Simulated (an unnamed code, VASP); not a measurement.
**Sn2TeAs2 in VASP and in the unnamed code**

File INCAR:

```
SYSTEM = Sn2TeAs2
ALGO     = Normal         ! electronic algorithm
EDIFF    = 1E-6           ! SCF threshold, eV
ENCUT    = 520            ! plane-wave cutoff, eV
GGA      = PE             ! functional
ISIF     = 2              ! what is computed and relaxed
ISMEAR   = 0              ! smearing method
LASPH    = .True.         ! aspherical terms in the spheres
LCHARG   = .True.         ! write CHGCAR
LELF     = .True.         ! ELF
LREAL    = .False.        ! projectors in reciprocal space
LVHAR    = .True.       
LWAVE    = .False.        ! write WAVECAR
NBANDS   = 30             ! bands
NELM     = 60             ! most SCF steps
PREC     = Accurate       ! precision mode
SIGMA    = 0.1            ! smearing width, eV
```

File KPOINTS:

```
k-points
0
Gamma
  4 4 2
  0 0 0
```

The input POSCAR:

```
Sn2TeAs2
1.0
    4.0441398000      0.0000000000      0.0000000000
    0.0000000000      4.0441398000      0.0000000000
    0.0000000000      0.0000000000      8.2341304900
Sn Te As
2 1 2
Direct
    0.5000000000      0.5000000000      0.3220931300
    0.0000000000      0.0000000000      0.9272112700
    0.0000000000      0.0000000000      0.2930861400
    0.0000000000      0.0000000000      0.7154248000
    0.5000000000      0.5000000000      0.6851934500
```

Input for the unnamed code:

```yaml
crystal:
  lattice:
    - [4.0441398, 0.0, 0.0]
    - [0.0, 4.0441398, 0.0]
    - [0.0, 0.0, 8.23413049]
  atoms:
    - { symbol: Sn, position: [0.5, 0.5, 0.32209313] }
    - { symbol: Sn, position: [0.0, 0.0, 0.92721127] }
    - { symbol: Te, position: [0.0, 0.0, 0.29308614] }
    - { symbol: As, position: [0.0, 0.0, 0.7154248] }
    - { symbol: As, position: [0.5, 0.5, 0.68519345] }
basis:
  ecutwfc: 420
kpoints:
  mp_grid: { grid: [4, 4, 2] }
hamiltonian:
  xc: pbe
scf:
  occupations: { method: gaussian, width: 0.1 }
  lower_state_search: "off"
output:
  forces: true
  stress: true
  eigenvalues: true
```

Alike in both runs: task single point; functional PBE; k mesh 4 × 4 × 2; occupations gaussian, width 0.1 eV; no spin polarisation.

```csv
,VASP,unnamed code
version,VASP 6.6.1,unnamed code
potentials or method,"VASP PAW PBE potentials, release 64 (Sn_d, Te, As)","scalar-relativistic, plane waves, PAW"
plane-wave cutoff (eV),520,420
valence electrons in the cell,44,74
```

|  | VASP | unnamed code | unnamed code less VASP |
| --- | --- | --- | --- |
| gap on the k mesh at the Fermi level (eV) | none | none | - |
| rms of the force components (eV/Å) | 14.852 | 14.365 | -0.4879 |

Atom by atom the forces differ by 0.490 eV/Å (rms over components). A gap of «none» marks a metal or a gap that the smearing closes. With one functional, cell and mesh, what is left measures potentials, basis and numerics. VASP's potentials hold 44 valence electrons a cell and the unnamed code's 74, so a difference there can come from the potentials and not from the codes.

The k mesh is coarse, so the values compare programs but aren't converged. Neither program's run includes spin-orbit coupling.

Run times:

- unnamed code: 7.7 s of wall time on 1 thread of an Arm Neoverse V1, started by `dft run input.yaml --threads 1 --pin off --max-ram 2560MiB --backend cpu --events-out ev --progress --plain --runs-dir out`.

Each run was timed once on a shared host, so it is rough. A run may also have computed things that aren't shown. The unnamed code was a development build.
